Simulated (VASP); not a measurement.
# SiC in VASP: further runs

Runs on SiC. Level: r2SCAN. Tasks: single point.

All numbers are computed with VASP 6.6.1; they aren't measurements. Logs are shortened: lines on timing, memory, paths and dates and some standing lists are left out, and cuts for length are marked.

**1. The cell of the first run**

It takes space group Cmc2_1 (No. 36, orthorhombic). The conventional cell has a = 3.078 Å, b = 5.335 Å, c = 15.122 Å, α = 90.00°, β = 90.00°, γ = 90.00°. Within 2.5 Å of Si (site symmetry m) lie 4 C at 1.87 to 1.91 Å. Within 2.5 Å of Si (site symmetry m) lie 4 C at 1.87 to 1.92 Å. Within 2.5 Å of Si (site symmetry m) lie 4 C at 1.87 to 1.92 Å. C (site symmetry m) has 4 Si at 1.87 to 1.92 Å within 2.5 Å. C (site symmetry m) has 4 Si at 1.87 to 1.92 Å within 2.5 Å. Within 2.5 Å of C (site symmetry m) lie 4 Si at 1.87 to 1.91 Å.

**2. Single point, r2SCAN**

POSCAR reads:

```
SiC
1.0
    1.5389000000     -2.6675000000      0.0000000000
    1.5389000000      2.6675000000      0.0000000000
    0.0000000000      0.0000000000     15.1219000000
Si C
6 6
Direct
    0.1673000000      0.8327000000      0.8580000000
    0.8327000000      0.1673000000      0.3580000000
    0.5007000000      0.4993000000      0.5241000000
    0.4993000000      0.5007000000      0.0241000000
    0.8357000000      0.1643000000      0.6912400000
    0.1643000000      0.8357000000      0.1912400000
    0.4960000000      0.5040000000      0.6503000000
    0.5040000000      0.4960000000      0.1503000000
    0.1600000000      0.8400000000      0.9817000000
    0.8400000000      0.1600000000      0.4817000000
    0.8290000000      0.1710000000      0.8168000000
    0.1710000000      0.8290000000      0.3168000000
```

INCAR.step1 reads:

```
SYSTEM = SiC
  PREC = Accurate
  ENCUT = 660
  ISMEAR = 0
  SIGMA = 0.1
  LREAL = .False.
  LASPH = .True.
  NELM = 120
  NBANDS = 36
  GGA = PE
  ALGO = Normal
  EDIFF = 1E-5
  LWAVE = .True.
  LCHARG = .False.
  GGA_COMPAT = .False.
```

INCAR.step2 reads:

```
SYSTEM = SiC
  PREC = Accurate
  ENCUT = 660
  EDIFF = 1E-6
  ISMEAR = 0
  SIGMA = 0.1
  LREAL = .False.
  LASPH = .True.
  NELM = 120
  ALGO = Normal
  ISIF = 2
  LWAVE = .False.
  LCHARG = .True.
  METAGGA = R2SCAN
  LMIXTAU = .True.
  LELF = .True.
  LVHAR = .True.
  NBANDS = 36
  ISTART = 1
  GGA_COMPAT = .False.
```

KPOINTS reads:

```
Automatic mesh
0
Gamma
  6 6 2
  0 0 0
```

Potentials or basis: VASP PAW PBE potentials, release 64 (Si, C).

Launch:

```console
> cat potpaw_PBE.64/Si/POTCAR potpaw_PBE.64/C/POTCAR > POTCAR
> cp INCAR.step1 INCAR
> mpirun -np 1 vasp_std > vasp.out
> cp INCAR.step2 INCAR
> mpirun -np 1 vasp_std > vasp.out
```

OUTCAR:

```text
SYSTEM = SiC
   PREC = Accurate
   ENCUT = 660
   EDIFF = 1E-6
   ISMEAR = 0
   LREAL = .False.
   LASPH = .True.
   NELM = 120
   ISIF = 2
   METAGGA = R2SCAN
   ISTART = 1

 ion  position               nearest neighbor table
   1  0.167  0.833  0.858-  11 1.87  11 1.87   9 1.87  11 1.91   4 3.07   4 3.08   4 3.08   5 3.08
                             5 3.09   5 3.09
   2  0.833  0.167  0.358-  12 1.87  12 1.87  10 1.87  12 1.91   3 3.07   3 3.08   3 3.08   6 3.08
                             6 3.09   6 3.09
   3  0.501  0.499  0.524-  10 1.87  10 1.87   7 1.91  10 1.92   2 3.07   2 3.08   2 3.08   5 3.09
                             5 3.09   5 3.10
   4  0.499  0.501  0.024-   9 1.87   9 1.87   8 1.91   9 1.92   1 3.07   1 3.08   1 3.08   6 3.09
                             6 3.09   6 3.10
   5  0.836  0.164  0.691-   7 1.87   7 1.87  11 1.90   7 1.92   1 3.08   3 3.09   3 3.09   1 3.09
                             1 3.09   3 3.10
   6  0.164  0.836  0.191-   8 1.87   8 1.87  12 1.90   8 1.92   2 3.08   4 3.09   4 3.09   2 3.09
                             2 3.09   4 3.10
   7  0.496  0.504  0.650-   5 1.87   5 1.87   3 1.91   5 1.92
   8  0.504  0.496  0.150-   6 1.87   6 1.87   4 1.91   6 1.92
   9  0.160  0.840  0.982-   1 1.87   4 1.87   4 1.87   4 1.92
  10  0.840  0.160  0.482-   2 1.87   3 1.87   3 1.87   3 1.92
  11  0.829  0.171  0.817-   1 1.87   1 1.87   5 1.90   1 1.91
  12  0.171  0.829  0.317-   2 1.87   2 1.87   6 1.90   2 1.91

  LATTYP: Found a base centered orthorhombic cell.
 ALAT       =     3.0778000000
 B/A-ratio  =     1.7333809864
 C/A-ratio  =     4.9132172331

  Lattice vectors:

 A1 = (   1.5389000000,  -2.6675000000,   0.0000000000)
 A2 = (   1.5389000000,   2.6675000000,   0.0000000000)
 A3 = (   0.0000000000,   0.0000000000,  15.1219000000)

Analysis of symmetry for initial positions (statically):
=====================================================================
 Subroutine PRICEL returns:
 Original cell was already a primitive cell.

 Routine SETGRP: Setting up the symmetry group for a
 base centered orthorhombic supercell.

 Subroutine GETGRP returns: Found  4 space group operations
 (whereof  2 operations were pure point group operations)
 out of a pool of  8 trial point group operations.

The static configuration has the point symmetry C_1h.
 The point group associated with its full space group is C_2v.

Analysis of symmetry for dynamics (positions and initial velocities):
=====================================================================
 Subroutine PRICEL returns:
 Original cell was already a primitive cell.

 Routine SETGRP: Setting up the symmetry group for a
 base centered orthorhombic supercell.

 Subroutine GETGRP returns: Found  4 space group operations
 (whereof  2 operations were pure point group operations)
 out of a pool of  8 trial point group operations.

The dynamic configuration has the point symmetry C_1h.
 The point group associated with its full space group is C_2v.

 Subroutine INISYM returns: Found  4 space group operations
 (whereof  2 operations are pure point group operations),
 and found     1 'primitive' translations

----------------------------------------------------------------------------------------

                                     Primitive cell

  volume of cell :     124.1513

  direct lattice vectors                    reciprocal lattice vectors
     1.538900000 -2.667500000  0.000000000     0.324907401 -0.187441425  0.000000000
     1.538900000  2.667500000  0.000000000     0.324907401  0.187441425  0.000000000
     0.000000000  0.000000000 15.121900000     0.000000000  0.000000000  0.066129256

  length of vectors
     3.079572935  3.079572935 15.121900000     0.375098796  0.375098796  0.066129256

  position of ions in fractional coordinates (direct lattice)
     0.167300000  0.832700000  0.858000000
     0.832700000  0.167300000  0.358000000
     0.500700000  0.499300000  0.524100000
     0.499300000  0.500700000  0.024100000
     0.835700000  0.164300000  0.691240000
     0.164300000  0.835700000  0.191240000
     0.496000000  0.504000000  0.650300000
     0.504000000  0.496000000  0.150300000
[... 25 lines left out ...]
 Grid dimensions read from file:
 generate k-points for:    6    6    2

 Generating k-lattice:

  Cartesian coordinates                     Fractional coordinates (reciprocal lattice)
     0.054151234 -0.031240237  0.000000000     0.166666667  0.000000000  0.000000000
     0.054151234  0.031240237  0.000000000     0.000000000  0.166666667  0.000000000
     0.000000000  0.000000000  0.033064628     0.000000000  0.000000000  0.500000000

  Length of vectors
     0.062516466  0.062516466  0.033064628

  Shift w.r.t. Gamma in fractional coordinates (k-lattice)
     0.000000000  0.000000000  0.000000000

 Subroutine IBZKPT returns following result:
 ===========================================

 Found     26 irreducible k-points:

 Following reciprocal coordinates:
            Coordinates               Weight
  0.000000  0.000000  0.000000      1.000000
  0.166667  0.000000  0.000000      4.000000
  0.333333  0.000000  0.000000      4.000000
  0.500000  0.000000  0.000000      2.000000
  0.166667  0.166667  0.000000      2.000000
  0.333333  0.166667  0.000000      4.000000
[... 16 lines left out ...]
  0.333333  0.333333  0.500000      2.000000
  0.500000  0.333333  0.500000      4.000000
 [... further k-points ...]
   k-points           NKPTS =     26   k-points in BZ     NKDIM =     26   number of bands    NBANDS=     36
   number of dos      NEDOS =    301   number of ions     NIONS =     12
   total plane-waves  NPLWV = 100352
   dimension x,y,z NGX =    28 NGY =   28 NGZ =  128
   dimension x,y,z NGXF=    56 NGYF=   56 NGZF=  256
   ions per type =               6   6
   NGX,Y,Z   is equivalent  to a cutoff of  15.12, 15.12, 14.07 a.u.
   NGXF,Y,Z  is equivalent  to a cutoff of  30.23, 30.23, 28.14 a.u.
 SYSTEM =  SiC
   PREC   = accura    normal or accurate (medium, high low for compatibility)
   ISTART =      1    job   : 0-new  1-cont  2-samecut
   ICHARG =      0    charge: 1-file 2-atom 10-const
   ISPIN  =      1    spin polarized calculation?
   LNONCOLLINEAR =      F non collinear calculations
   LSORBIT =      F    spin-orbit coupling
   LASPH  =      T    aspherical Exc in radial PAW
   ENCUT  =  660.0 eV  48.51 Ry    6.96 a.u.   6.45  6.45 31.68*2*pi/ulx,y,z
   NELM   =    120;   NELMIN=  2; NELMDL=  0     # of ELM steps
   EDIFF  = 0.1E-05   stopping-criterion for ELM
   LREAL  =      F    real-space projection
   EDIFFG = 0.1E-04   stopping-criterion for IOM
   NSW    =      0    number of steps for IOM
   IBRION =     -1    ionic relax: 0-MD 1-quasi-New 2-CG
   NFREE  =      0    steps in history (QN), initial steepest desc. (CG)
   ISIF   =      2    stress and relaxation
   ISYM   =      2    0-nonsym 1-usesym 2-fastsym
   POTIM  = 0.5000    time-step for ionic-motion
   TEBEG  =    0.0;   TEEND  =   0.0 temperature during run
   PSTRESS=    0.0 pullay stress
   NELECT =      48.0000    total number of electrons
   NUPDOWN=      -1.0000    fix difference up-down
   EMIN   =  10.00;   EMAX   =-10.00  energy-range for DOS
   EFERMI =   0.00;   METHOD = LEGACY
   ISMEAR =     0;   SIGMA  =   0.10  broadening in eV -4-tet -1-fermi 0-gaus
   EFERMI_NEDOS =   21; number of points for ismear=-14 and -15
   IALGO  =     38    algorithm
   IMIX   =      4    mixing-type and parameters
     AMIX     =   0.40;   BMIX     =  1.00
     AMIX_MAG =   1.60;   BMIX_MAG =  1.00
  volume/ion in A,a.u.               =      10.35        69.82
  Fermi-wavevector in a.u.,A,eV,Ry     =   1.192628  2.253739 19.352390  1.422361
  Thomas-Fermi vector in A             =   2.328661
   LORBIT       =      0    0 simple, 1 ext, 2 COOP (PROOUT), +10 PAW based schemes
   METAGGA = R2SCAN    functional components
   LHFCALC =     F    Hartree Fock is set to
   AEXX    =    0.0000 exact exchange contribution
   IVDW    =     0    specifies the selected vdW correction
   LEPSILON=     F    determine dielectric tensor
   LRPA    =     F    only Hartree local field effects (RPA)
 non-spin polarized calculation
 Gauss-broadening in eV      SIGMA  =   0.10
  energy-cutoff  :      660.00
  volume of cell :      124.15
 maximum number of plane-waves:      4827
 NGX is ok and might be reduce to    28

 number of electron      48.0000001 magnetization

 Free energy of the ion-electron system (eV)
  ---------------------------------------------------
  ext. energy  EPLUGINS =         0.00000000
  ---------------------------------------------------
  free energy    TOTEN  =      -115.89285049 eV

  energy without entropy =     -115.89285049  energy(sigma->0) =     -115.89285049

 E-fermi :   8.6286     XC(G=0): -11.9309

 val. band max:        8.1396369928   @ k =   0.0000   0.0000   0.0000
 cond. band min:      10.3821801359   @ k =   0.5000   0.5000   0.0000
 fundamental gap:      2.2425431431
 Fermi energy:         8.6286071355

 k-point     1 :       0.0000    0.0000    0.0000
  band No.  band energies     occupation
      1      -8.2045      2.00000
      2      -7.6829      2.00000
      3      -7.6100      2.00000
      4      -6.1161      2.00000
      5      -6.0407      2.00000
      6      -4.5857      2.00000
[... 925 lines left out ...]
     35      16.7376      0.00000
     36      16.7377      0.00000

 [... further k-points ...]

------------------------ aborting loop because EDIFF is reached ----------------------------------------

  FORCE on cell =-STRESS in cart. coord.  units (eV):
  Direction    XX          YY          ZZ          XY          YZ          ZX
  --------------------------------------------------------------------------------------
  -------------------------------------------------------------------------------------
  Total        1.1650600     -1.5915037     -0.8122249      0.0000000      0.0000000      0.0000000
  in kB       15.0351469    -20.5384205    -10.4817962      0.0000000      0.0000000      0.0000000
  external PRESSURE =      -5.3283566 kB  Pullay stress =       0.0000000 kB

 VOLUME and BASIS-vectors are now :
 -----------------------------------------------------------------------------
  energy-cutoff  :      660.00
  volume of cell :      124.15
      direct lattice vectors                 reciprocal lattice vectors
     1.538900000 -2.667500000  0.000000000     0.324907401 -0.187441425  0.000000000
     1.538900000  2.667500000  0.000000000     0.324907401  0.187441425  0.000000000
     0.000000000  0.000000000 15.121900000     0.000000000  0.000000000  0.066129256

 POSITION                                       TOTAL-FORCE (eV/Angst)
 -----------------------------------------------------------------------------------
      1.53890      1.77495     12.97459         0.000000      0.525857     -0.224396
      1.53890     -1.77495      5.41364         0.000000     -0.525857     -0.224396
      1.53890     -0.00373      7.92539         0.000000     -0.443646      0.091778
      1.53890      0.00373      0.36444         0.000000      0.443646      0.091778
      1.53890     -1.79096     10.45286         0.000000      0.667194      0.219559
      1.53890      1.79096      2.89191         0.000000     -0.667194      0.219559
      1.53890      0.02134      9.83377         0.000000     -0.623226     -0.293477
      1.53890     -0.02134      2.27282         0.000000      0.623226     -0.293477
      1.53890      1.81390     14.84517         0.000000     -0.613337      0.423576
      1.53890     -1.81390      7.28422         0.000000      0.613337      0.423576
      1.53890     -1.75522     12.35157         0.000000     -0.536279     -0.217041
      1.53890      1.75522      4.79062         0.000000      0.536279     -0.217041
 -----------------------------------------------------------------------------------
    total drift:                                0.000000     -0.000000      0.000152

  FREE ENERGIE OF THE ION-ELECTRON SYSTEM (eV)
  ---------------------------------------------------
  free  energy   TOTEN  =      -115.8928504869 eV

  energy  without entropy=     -115.8928504869  energy(sigma->0) =     -115.89285049
```

It took 16 min on 1 thread of Oxide Virtual Turin-like, shared host; peak memory 0.37 GiB.

What came out:

* Free energy: -115.8929 eV
* Pressure: -0.5 GPa
* Largest force: 0.745 eV/Å
* Band gap on the k mesh: 2.24 eV (least direct gap 3.55 eV)

Forces on the atoms (eV/Å):
```
Si   0.000  0.526 -0.224
Si   0.000 -0.526 -0.224
Si   0.000 -0.444  0.092
Si   0.000  0.444  0.092
Si   0.000  0.667  0.220
Si   0.000 -0.667  0.220
C    0.000 -0.623 -0.293
C    0.000  0.623 -0.293
C    0.000 -0.613  0.424
C    0.000  0.613  0.424
C    0.000 -0.536 -0.217
C    0.000  0.536 -0.217
```

Caveat: the PAW data sets were made with another functional, which shifts forces and pressure a little. A k mesh can miss the band edges.

(Continued in part 2 of 2.)
